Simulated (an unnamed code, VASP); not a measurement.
# TaN in VASP and in the unnamed code

```
CELL_PARAMETERS angstrom
0.00000 2.17384 2.17384
2.17384 0.00000 2.17384
2.17384 2.17384 0.00000
ATOMIC_POSITIONS crystal
Ta 0.50000 0.50217 0.50000
N 0.00000 0.97194 0.00000
```

Change from the starting cell: mode 4 frozen in at -0.061 Å and mode 6 at -0.061 Å (largest displacements).

Alike in both runs: task single point; functional LDA; k mesh 18 × 18 × 18; occupations gaussian, width 0.15 eV; no spin polarisation.

|  | VASP | unnamed code |
| --- | --- | --- |
| version | VASP 6.6.1 | unnamed code |
| potentials or method | VASP PAW LDA potentials, release 64 (Ta_pv, N), cutoff 520 eV | scalar-relativistic, plane waves, PAW |
| valence electrons in the cell | 16 | 18 |

```csv
,VASP,unnamed code,unnamed code less VASP
gap on the k mesh at the Fermi level (eV),none,none,-
pressure (GPa),3.8,1.5,-2.29
"traceless stress, the component that is largest in VASP (GPa)",-1.62,-1.59,+0.029
rms of the force components (eV/Å),0.497,0.490,-0.0067
```

LDA's correlation is that of Perdew and Zunger in VASP and of Perdew and Wang (1992) in the unnamed code. Atom by atom the forces differ by 0.007 eV/Å (rms over components). A gap of «none» marks a metal or a gap that the smearing closes. VASP's potentials hold 16 valence electrons a cell and the unnamed code's 18, so a difference there can come from the potentials and not from the codes.

Neither program's run includes spin-orbit coupling.

How long it took:

- unnamed code: 27 s of wall time on 1 thread of an AMD EPYC 7R43 (Zen 3), started by `dft run input.yaml --threads 1 --pin off --max-ram 2048MiB --backend cpu --events-out ev --progress --plain --runs-dir out`.

Each run was timed once on a host shared with other jobs, which can slow it. A run may also have computed things that aren't shown. The unnamed code was a development build. These times show the scale of the cost.
